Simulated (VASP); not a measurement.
# SiB2 in VASP: notebook

SiB2 is run at these levels: PBE; tasks: single point.

All numbers are computed with VASP 6.6.1; they aren't measurements. Logs are shortened: lines on timing, memory, paths and dates and some standing lists are left out, and cuts for length are marked.

## Step 1: The cell of the first run

The cell holds a sheet with vacuum, 3 atoms: a = 3.110 Å, b = 3.110 Å, c = 15.000 Å, α = 90.00°, β = 90.00°, γ = 120.00°.

## Step 2: Single point, PBE

INCAR

```
SYSTEM = SiB2
ALGO = Normal
DIPOL = 0.5 0.5 0.493
EDIFF = 1E-7
ENCUT = 520
GGA = PE
IDIPOL = 3
ISIF = 2
ISMEAR = 0
LASPH = .TRUE.
LCHARG = .TRUE.
LDIPOL = .TRUE.
LELF = .TRUE.
LREAL = .FALSE.
LVACPOTAV = .TRUE.
LVHAR = .TRUE.
LWAVE = .FALSE.
NBANDS = 12
NELM = 100
PREC = Accurate
SIGMA = 0.1
```

KPOINTS

```
k-points
0
G
  6 6 1
  0 0 0
```

POSCAR

```
SiB2
1.0
    3.1098994000      0.0000000000      0.0000000000
   -1.5549497000      2.6932518800      0.0000000000
    0.0000000000      0.0000000000     15.0000000000
Si B
1 2
Direct
    0.0000000000      0.0000000000      0.5196208200
    0.3333333300      0.6666666700      0.4803791800
    0.6666666700      0.3333333300      0.4803791800
```

Potentials or basis: VASP PAW PBE potentials, release 64 (Si, B).

On the command line:

```bash
cat potpaw_PBE.64/Si/POTCAR potpaw_PBE.64/B/POTCAR > POTCAR
mpirun -np 1 vasp_std > vasp.out
```

OUTCAR:

```text
SYSTEM = SiB2
   EDIFF = 1E-7
   ENCUT = 520
   GGA = PE
   ISIF = 2
   ISMEAR = 0
   LASPH = .TRUE.
   LREAL = .FALSE.
   NELM = 100
   PREC = Accurate

 ion  position               nearest neighbor table
   1  0.000  0.000  0.520-   2 1.89   3 1.89   2 1.89   3 1.89   3 1.89   2 1.89
   2  0.333  0.667  0.480-   3 1.80   3 1.80   3 1.80   1 1.89   1 1.89   1 1.89
   3  0.667  0.333  0.480-   2 1.80   2 1.80   2 1.80   1 1.89   1 1.89   1 1.89

  LATTYP: Found a hexagonal cell.
 ALAT       =     3.1098994000
 C/A-ratio  =     4.8233071462

  Lattice vectors:

 A1 = (   3.1098994000,   0.0000000000,   0.0000000000)
 A2 = (  -1.5549497000,   2.6932518800,   0.0000000000)
 A3 = (   0.0000000000,   0.0000000000,  15.0000000000)

Analysis of symmetry for initial positions (statically):
=====================================================================
 Subroutine PRICEL returns:
 Original cell was already a primitive cell.

 Routine SETGRP: Setting up the symmetry group for a
 hexagonal supercell.

 Subroutine GETGRP returns: Found 12 space group operations
 (whereof 12 operations were pure point group operations)
 out of a pool of 24 trial point group operations.

The static configuration has the point symmetry C_6v.

Analysis of symmetry for dynamics (positions and initial velocities):
=====================================================================
 Subroutine PRICEL returns:
 Original cell was already a primitive cell.

 Routine SETGRP: Setting up the symmetry group for a
 hexagonal supercell.

 Subroutine GETGRP returns: Found 12 space group operations
 (whereof 12 operations were pure point group operations)
 out of a pool of 24 trial point group operations.

The dynamic configuration has the point symmetry C_6v.

 Subroutine INISYM returns: Found 12 space group operations
 (whereof 12 operations are pure point group operations),
 and found     1 'primitive' translations

----------------------------------------------------------------------------------------

                                     Primitive cell

  volume of cell :     125.6361

  direct lattice vectors                    reciprocal lattice vectors
     3.109899400  0.000000000  0.000000000     0.321553810  0.185649179  0.000000000
    -1.554949700  2.693251880  0.000000000     0.000000000  0.371298358  0.000000000
     0.000000000  0.000000000 15.000000000     0.000000000  0.000000000  0.066666667

  length of vectors
     3.109899400  3.109899397 15.000000000     0.371298357  0.371298358  0.066666667

  position of ions in fractional coordinates (direct lattice)
     0.000000000  0.000000000  0.519620820
     0.333333330  0.666666670  0.480379180
     0.666666670  0.333333330  0.480379180

  ion indices of the primitive-cell ions
   primitive index   ion index
                 1           1
                 2           2
                 3           3

----------------------------------------------------------------------------------------

 KPOINTS: k-points

Automatic generation of k-mesh.
 Grid dimensions read from file:
 generate k-points for:    6    6    1

 Generating k-lattice:

  Cartesian coordinates                     Fractional coordinates (reciprocal lattice)
     0.053592302  0.030941530  0.000000000     0.166666667  0.000000000  0.000000000
     0.000000000  0.061883060  0.000000000     0.000000000  0.166666667  0.000000000
     0.000000000  0.000000000  0.066666667     0.000000000  0.000000000  1.000000000

  Length of vectors
     0.061883060  0.061883060  0.066666667

  Shift w.r.t. Gamma in fractional coordinates (k-lattice)
     0.000000000  0.000000000  0.000000000

 Subroutine IBZKPT returns following result:
 ===========================================

 Found      7 irreducible k-points:

 Following reciprocal coordinates:
            Coordinates               Weight
  0.000000  0.000000  0.000000      1.000000
  0.166667  0.000000  0.000000      6.000000
  0.333333 -0.000000  0.000000      6.000000
  0.500000  0.000000  0.000000      3.000000
  0.166667  0.166667  0.000000      6.000000
  0.333333  0.166667  0.000000     12.000000
  0.333333  0.333333  0.000000      2.000000
   k-points           NKPTS =      7   k-points in BZ     NKDIM =      7   number of bands    NBANDS=     12
   number of dos      NEDOS =    301   number of ions     NIONS =      3
   total plane-waves  NPLWV =  64512
   dimension x,y,z NGX =    24 NGY =   24 NGZ =  112
   dimension x,y,z NGXF=    48 NGYF=   48 NGZF=  224
   ions per type =               1   2
   NGX,Y,Z   is equivalent  to a cutoff of  12.83, 12.83, 12.41 a.u.
   NGXF,Y,Z  is equivalent  to a cutoff of  25.66, 25.66, 24.83 a.u.
 SYSTEM =  SiB2
   PREC   = accura    normal or accurate (medium, high low for compatibility)
   ISTART =      0    job   : 0-new  1-cont  2-samecut
   ICHARG =      2    charge: 1-file 2-atom 10-const
   ISPIN  =      1    spin polarized calculation?
   LNONCOLLINEAR =      F non collinear calculations
   LSORBIT =      F    spin-orbit coupling
   LASPH  =      T    aspherical Exc in radial PAW
   ENCUT  =  520.0 eV  38.22 Ry    6.18 a.u.   5.78  5.78 27.89*2*pi/ulx,y,z
   NELM   =    100;   NELMIN=  2; NELMDL= -5     # of ELM steps
   EDIFF  = 0.1E-06   stopping-criterion for ELM
   LREAL  =      F    real-space projection
   EDIFFG = 0.1E-05   stopping-criterion for IOM
   NSW    =      0    number of steps for IOM
   IBRION =     -1    ionic relax: 0-MD 1-quasi-New 2-CG
   NFREE  =      0    steps in history (QN), initial steepest desc. (CG)
   ISIF   =      2    stress and relaxation
   ISYM   =      2    0-nonsym 1-usesym 2-fastsym
   POTIM  = 0.5000    time-step for ionic-motion
   TEBEG  =    0.0;   TEEND  =   0.0 temperature during run
   PSTRESS=    0.0 pullay stress
   NELECT =      10.0000    total number of electrons
   NUPDOWN=      -1.0000    fix difference up-down
   EMIN   =  10.00;   EMAX   =-10.00  energy-range for DOS
   EFERMI =   0.00;   METHOD = LEGACY
   ISMEAR =     0;   SIGMA  =   0.10  broadening in eV -4-tet -1-fermi 0-gaus
   EFERMI_NEDOS =   21; number of points for ismear=-14 and -15
   IALGO  =     38    algorithm
   IMIX   =      4    mixing-type and parameters
     AMIX     =   0.40;   BMIX     =  1.00
     AMIX_MAG =   1.60;   BMIX_MAG =  1.00
  volume/ion in A,a.u.               =      41.88       282.61
  Fermi-wavevector in a.u.,A,eV,Ry     =   0.704212  1.330767  6.747323  0.495914
  Thomas-Fermi vector in A             =   1.789392
   LORBIT       =      0    0 simple, 1 ext, 2 COOP (PROOUT), +10 PAW based schemes
   GGA     = PE    functional components
   LHFCALC =     F    Hartree Fock is set to
   AEXX    =    0.0000 exact exchange contribution
   IVDW    =     0    specifies the selected vdW correction
   LEPSILON=     F    determine dielectric tensor
   LRPA    =     F    only Hartree local field effects (RPA)
 non-spin polarized calculation
 Gauss-broadening in eV      SIGMA  =   0.10
  energy-cutoff  :      520.00
  volume of cell :      125.64
 maximum number of plane-waves:      3412
 NGX is ok and might be reduce to    24
   NGX = 11   NGY = 11   NGZ = 55

 number of electron      10.0000000 magnetization

 dipolmoment           0.000000      0.000000     -0.022734 electrons x Angstroem

 Free energy of the ion-electron system (eV)
  ---------------------------------------------------
  ext. energy  EPLUGINS =         0.00000000
  ---------------------------------------------------
  free energy    TOTEN  =       -13.94786678 eV

  energy without entropy =      -13.94783259  energy(sigma->0) =      -13.94784969

 E-fermi :  -1.1170     XC(G=0):  -3.3355

 val. band max:       -1.3694389582   @ k =   0.1667   0.0000   0.0000
 cond. band min:      -0.9025744858   @ k =   0.0000   0.0000   0.0000
 fundamental gap:      0.4668644724
 Fermi energy:        -1.1170332856

 k-point     1 :       0.0000    0.0000    0.0000
  band No.  band energies     occupation
      1     -17.6221      2.00000
      2      -8.2869      2.00000
      3      -4.9300      2.00000
      4      -4.9300      2.00000
      5      -2.0247      2.00000
      6      -2.0247      2.00000
      7      -0.9026      0.00242
      8       2.4874      0.00000
      9       2.7899      0.00000
     10       4.4598      0.00000
     11       4.4705      0.00000
     12       5.2201      0.00000

 k-point     2 :       0.1667    0.0000    0.0000
  band No.  band energies     occupation
      1     -17.1686      2.00000
      2      -7.7861      2.00000
      3      -7.2769      2.00000
      4      -6.3742      2.00000
      5      -1.3694      1.99964
      6      -0.3872      0.00000
      7       0.3780      0.00000
      8       3.0458      0.00000
      9       3.3280      0.00000
     10       3.8721      0.00000
     11       4.9830      0.00000
     12       5.7946      0.00000

 k-point     3 :       0.3333   -0.0000    0.0000
  band No.  band energies     occupation
      1     -15.8239      2.00000
      2     -10.6910      2.00000
      3      -7.7786      2.00000
      4      -6.2211      2.00000
      5      -1.4052      1.99995
      6      -0.5594      0.00000
      7       1.7247      0.00000
      8       4.4470      0.00000
      9       4.6705      0.00000
     10       4.9390      0.00000
     11       5.6610      0.00000
     12       7.2657      0.00000

 k-point     4 :       0.5000    0.0000    0.0000
  band No.  band energies     occupation
      1     -13.7867      2.00000
      2     -13.4674      2.00000
      3      -8.2669      2.00000
      4      -4.0030      2.00000
      5      -3.3688      2.00000
      6      -1.5334      2.00000
      7       2.6745      0.00000
      8       4.8170      0.00000
      9       6.4845      0.00000
     10       6.6565      0.00000
     11       7.4968      0.00000
     12       7.5834      0.00000

 k-point     5 :       0.1667    0.1667    0.0000
  band No.  band energies     occupation
      1     -16.2694      2.00000
      2      -8.9802      2.00000
      3      -8.7185      2.00000
      4      -6.7195      2.00000
      5      -0.2553      0.00000
      6       0.9839      0.00000
      7       1.1984      0.00000
      8       2.1993      0.00000
      9       3.8193      0.00000
     10       4.2641      0.00000
     11       4.8233      0.00000
     12       6.6328      0.00000

 k-point     6 :       0.3333    0.1667    0.0000
  band No.  band energies     occupation
      1     -14.5068      2.00000
      2     -11.9440      2.00000
      3      -9.7252      2.00000
      4      -4.7111      2.00000
      5      -1.7570      2.00000
      6      -0.0264      0.00000
      7       1.7228      0.00000
      8       4.1707      0.00000
      9       5.0449      0.00000
     10       6.3990      0.00000
     11       6.9066      0.00000
     12       7.0240      0.00000

 k-point     7 :       0.3333    0.3333    0.0000
  band No.  band energies     occupation
      1     -12.4974      2.00000
      2     -12.3284      2.00000
      3     -12.3284      2.00000
      4      -2.5030      2.00000
      5      -2.5030      2.00000
      6      -1.7203      2.00000
      7       4.6100      0.00000
      8       4.6100      0.00000
      9       4.9805      0.00000
     10       6.6493      0.00000
     11       6.6493      0.00000
     12       7.8571      0.00000

------------------------ aborting loop because EDIFF is reached ----------------------------------------

  FORCE on cell =-STRESS in cart. coord.  units (eV):
  Direction    XX          YY          ZZ          XY          YZ          ZX
  --------------------------------------------------------------------------------------
  -------------------------------------------------------------------------------------
  Total       11.8155224     11.8155224      2.2041025      0.0000000      0.0000000      0.0000000
  in kB      150.6776849    150.6776845     28.1078615      0.0000000      0.0000000      0.0000000
  external PRESSURE =     109.8210770 kB  Pullay stress =       0.0000000 kB

 VOLUME and BASIS-vectors are now :
 -----------------------------------------------------------------------------
  energy-cutoff  :      520.00
  volume of cell :      125.64
      direct lattice vectors                 reciprocal lattice vectors
     3.109899400  0.000000000  0.000000000     0.321553810  0.185649179  0.000000000
    -1.554949700  2.693251880  0.000000000     0.000000000  0.371298358  0.000000000
     0.000000000  0.000000000 15.000000000     0.000000000  0.000000000  0.066666667

 POSITION                                       TOTAL-FORCE (eV/Angst)
 -----------------------------------------------------------------------------------
      0.00000      0.00000      7.79431         0.000000      0.000000      3.767514
     -0.00000      1.79550      7.20569         0.000000      0.000000     -1.883757
      1.55495      0.89775      7.20569        -0.000000     -0.000000     -1.883757
 -----------------------------------------------------------------------------------
    total drift:                               -0.000000     -0.000000      0.000080

  FREE ENERGIE OF THE ION-ELECTRON SYSTEM (eV)
  ---------------------------------------------------
  free  energy   TOTEN  =       -13.9478667783 eV

  energy  without entropy=      -13.9478325933  energy(sigma->0) =      -13.94784969

 vacuum level on the upper side and lower side of the slab         2.562         3.053
```

It took 14 s on 1 thread of AMD EPYC 7R13 (Zen 3), shared host; peak memory 0.19 GiB.

Results:

```
Free energy            : -13.9479 eV
Largest force          : 3.768 eV/Å
Band gap on the k mesh : zero (band 5 reaches -0.26 eV, above the bottom of band 6 at -2.02 eV)
```

Forces in eV/Å, atoms in the order of the input:
```
Si   0.000  0.000  3.768
B    0.000  0.000 -1.884
B    0.000  0.000 -1.884
```

Caveat: the k points lie up to 0.39 Å⁻¹ apart.

## Step 3: Single point, PBE

This run uses another cell than the first one, of 62.45 Å³/atom, 1.491 times its volume.

INCAR

```
SYSTEM = SiB2
PREC     = Accurate       ! precision mode
ENCUT    = 520            ! plane-wave cutoff, eV
EDIFF    = 1E-6           ! SCF threshold, eV
ISMEAR   = 0              ! smearing method
SIGMA    = 0.1            ! smearing width, eV
LREAL    = .FALSE.        ! projectors in reciprocal space
LASPH    = .TRUE.         ! aspherical terms in the spheres
NELM     = 80             ! most SCF steps
ALGO     = Normal         ! electronic algorithm
ISIF     = 2              ! what is computed and relaxed
LWAVE    = .FALSE.        ! write WAVECAR
LCHARG   = .FALSE.        ! write CHGCAR
LDIPOL   = .TRUE.       
IDIPOL   = 3            
DIPOL    = 0.5 0.5 0.296
GGA      = PE             ! functional
NBANDS   = 12             ! bands
```

KPOINTS

```
regular mesh
0
G
  6 6 1
  0 0 0
```

POSCAR

```
SiB2
1.0
    2.9430290029      0.0000000000      0.0000000000
   -1.4715145015      2.5487378806      0.0000000000
    0.0000000000      0.0000000000     24.9772492000
Si B
1 2
Direct
    0.0000000000      0.0000000000      0.3370545118
    0.3333333333      0.6666666667      0.2759910240
    0.6666666667      0.3333333333      0.2759910240
```

Potentials or basis: VASP PAW PBE potentials, release 64 (Si, B).

On the command line:

```bash
cat potpaw_PBE.64/Si/POTCAR potpaw_PBE.64/B/POTCAR > POTCAR
mpirun -np 1 vasp_std > vasp.out
```

Run time: 22 s. Hardware: 1 thread of AMD EPYC 7R13 (Zen 3), shared host; peak memory 0.28 GiB.

Results (log left out):

```yaml
Free_energy: -17.1755 eV
Largest_force: 0.019 eV/Å
Band_gap_on_the_k_mesh: zero (band 5 reaches -3.19 eV, above the bottom of band 6 at -4.78 eV)
```

Forces on the atoms (eV/Å):
```
Si   0.000  0.000 -0.019
B    0.000  0.000  0.010
B    0.000  0.000  0.010
```

Levels at points of the mesh, in eV from the Fermi level:
| k point | band 1 | band 2 | band 3 | band 4 | band 5 | band 6 | band 7 | band 8 | band 9 | band 10 |
| --- | --- | --- | --- | --- | --- | --- | --- | --- | --- | --- |
| (0.00, 0.00, 0.00) | -14.08 | -7.32 | -2.34 | 0.60 | 0.60 | 4.36 | 5.11 | 5.11 | 5.59 | 5.98 |
| (0.50, 0.00, 0.00) | -9.37 | -9.21 | -2.65 | -2.56 | -2.54 | 2.85 | 3.05 | 3.67 | 6.05 | 9.38 |

Caveat: the k points lie up to 0.41 Å⁻¹ apart.
